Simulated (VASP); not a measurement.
A run of VASP 6.6.1 is set up as follows.

The input POSCAR:

```
BN
1.0
    0.0000000000      1.8029875173      1.8029875173
    1.8029875173      0.0000000000      1.8029875173
    1.8029875173      1.8029875173      0.0000000000
B N
1 1
Direct
    0.0000000000      0.0000000000      0.0000000000
    0.2500000000      0.2500000000      0.2500000000
```

INCAR.step1

```
PREC = Accurate
ENCUT = 660
ISMEAR = 0
SIGMA = 0.02
LREAL = F
LASPH = T
NELM = 120
NBANDS = 11
GGA = PE
ALGO = Normal
EDIFF = 1E-5
LWAVE = T
LCHARG = F
GGA_COMPAT = F
```

Contents of INCAR.step2:

```
PREC = Accurate
ENCUT = 660
EDIFF = 1E-6
ISMEAR = 0
SIGMA = 0.02
LREAL = F
LASPH = T
NELM = 120
ALGO = Normal
ISIF = 2
LWAVE = F
LCHARG = F
METAGGA = R2SCAN
LMIXTAU = T
LUSE_VDW = T
IVDW_NL = 2
BPARAM = 11.95
CPARAM = 0.0093
NBANDS = 11
ISTART = 1
GGA_COMPAT = F
```

The input KPOINTS:

```
Automatic mesh
0
Gamma
  12 12 12
```

Potentials or basis: VASP PAW PBE potentials, release 64 (B, N).

Command:

```sh
$ cat potpaw_PBE.64/B/POTCAR potpaw_PBE.64/N/POTCAR > POTCAR
$ cp INCAR.step1 INCAR
$ mpirun -np 1 vasp_std > vasp.out
$ cp INCAR.step2 INCAR
$ mpirun -np 1 vasp_std > vasp.out
```

Task: Estimate the band gap on the k mesh.

Result: 4.94 eV (least direct gap 9.55 eV).

Task: What does it give for the pressure?

Result: 1.5 GPa.

Caveat: the PAW data sets were made with another functional, which shifts forces and pressure a little. A k mesh can miss the band edges.

The VASP run behind this (2 atoms in its input) needed 52 s (wall time) on one MPI rank of Intel Xeon 8481C. The host was shared, so the time is rough.
